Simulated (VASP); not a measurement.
A run of VASP 6.6.1 is set up as follows.

Contents of INCAR:

```
SYSTEM = HfMg3
PREC     = Accurate       ! precision mode
ENCUT    = 600            ! plane-wave cutoff, eV
EDIFF    = 1E-7           ! SCF threshold, eV
ISMEAR   = 1              ! smearing method
SIGMA    = 0.05           ! smearing width, eV
LREAL    = .False.        ! projectors in reciprocal space
LASPH    = .True.         ! aspherical terms in the spheres
NELM     = 120            ! most SCF steps
ALGO     = Normal         ! electronic algorithm
ISIF     = 3              ! what is computed and relaxed
LWAVE    = .False.        ! write WAVECAR
LCHARG   = .False.        ! write CHGCAR
IBRION   = 2              ! ionic algorithm
NSW      = 80             ! ionic steps
EDIFFG   = -0.03          ! ionic threshold
PSTRESS  = 400.0        
GGA_COMPAT= .False.      
NELMIN   = 4
```

Contents of KPOINTS:

```
regular mesh
0
Gamma
  4 4 4
  0 0 0
```

POSCAR

```
HfMg3
1.0
    4.4400000000      0.0000000000      0.0000000000
    0.0000000000      4.4400000000      0.0000000000
    0.0000000000      0.0000000000      4.4400000000
Hf Mg
1 3
Direct
    0.0000000000      0.0000000000      0.0000000000
    0.0000000000      0.5000000000      0.5000000000
    0.5000000000      0.0000000000      0.5000000000
    0.5000000000      0.5000000000      0.0000000000
```

Potentials or basis: VASP PAW LDA potentials, release 64 (Hf_pv, Mg).

Command:

```sh
$ cat potpaw_LDA.64/Hf_pv/POTCAR potpaw_LDA.64/Mg/POTCAR > POTCAR
$ mpirun -np 1 vasp_std > vasp.out
```

Problem. Predict the relaxed cell.

Solution. a = 3.883 Å, b = 3.883 Å, c = 3.883 Å, α = 90.00°, β = 90.00°, γ = 90.00°.

Problem. Predict the band gap on the k mesh.

Solution. Zero (bands 8 and 9 overlap by 1.89 eV).

Problem. Estimate the relaxed volume.

Solution. 14.64 Å³/atom.

Final structure:
```
Hf Mg
1.0
     3.88320    0.00000    0.00000
     0.00000    3.88320    0.00000
     0.00000    0.00000    3.88320
Hf Mg
1 3
Direct
  0.00000 0.00000 0.00000
  0.00000 0.50000 0.50000
  0.50000 0.00000 0.50000
  0.50000 0.50000 0.00000
```

Caveat: the cell is relaxed towards a set pressure, so the run minimises the enthalpy, not the energy; the volume moved by over 15 % at a fixed basis, so the end points are rough; spin-orbit coupling is left out, which moves the levels of the heavy elements.

The LDA cell relaxation behind this (4 atoms in its input) needed 54 s (wall time) on one MPI rank of Intel Xeon (Emerald Rapids). The host was shared, so the time is rough.
